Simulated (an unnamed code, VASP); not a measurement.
## BiRu: VASP beside the unnamed code

```
CELL_PARAMETERS angstrom
0.00000 2.82876 2.82876
2.82876 0.00000 2.82876
2.82876 2.82876 0.00000
ATOMIC_POSITIONS crystal
Ru 0.00000 0.00000 0.00000
Bi 0.50000 0.50000 0.50000
```

Alike in both runs: task single point; functional PBEsol; k mesh 6 × 6 × 6; no spin polarisation.

|  | VASP | unnamed code |
| --- | --- | --- |
| version | VASP 6.6.1 | unnamed code |
| potentials or method | VASP PAW PBE potentials, release 64 (Ru_pv, Bi_d), cutoff 500 eV | PAW plane waves |
| occupations | fermi-dirac, width 0.1 eV | fermi-dirac |
| valence electrons in the cell | 29 | 31 |

VASP gave:

| Property | Result |
| --- | --- |
| gap on the k mesh at the Fermi level (eV) | none |
| pressure (GPa) | -10.3 |

**Question.** Estimate the unnamed code's values.

**Answer.** gap on the k mesh at the Fermi level (eV): none; pressure (GPa): -10.4.

VASP's potentials were made for PBE, not for PBEsol. A gap of «none» marks a metal or a gap that the smearing closes. VASP's potentials hold 29 valence electrons a cell and the unnamed code's 31, so a difference there can come from the potentials and not from the codes.

Spin-orbit coupling is off throughout.

Time and hardware:

- unnamed code: 1 s of wall time on 1 thread of an Arm Neoverse V2, started by `dft run input.yaml --threads 1 --pin off --max-ram 2560MiB --backend cpu --events-out ev --progress --plain --runs-dir out`.

Each time is that of a single run on a shared host, so it is rough. A run may also have computed things that aren't shown. The unnamed code was a development build.
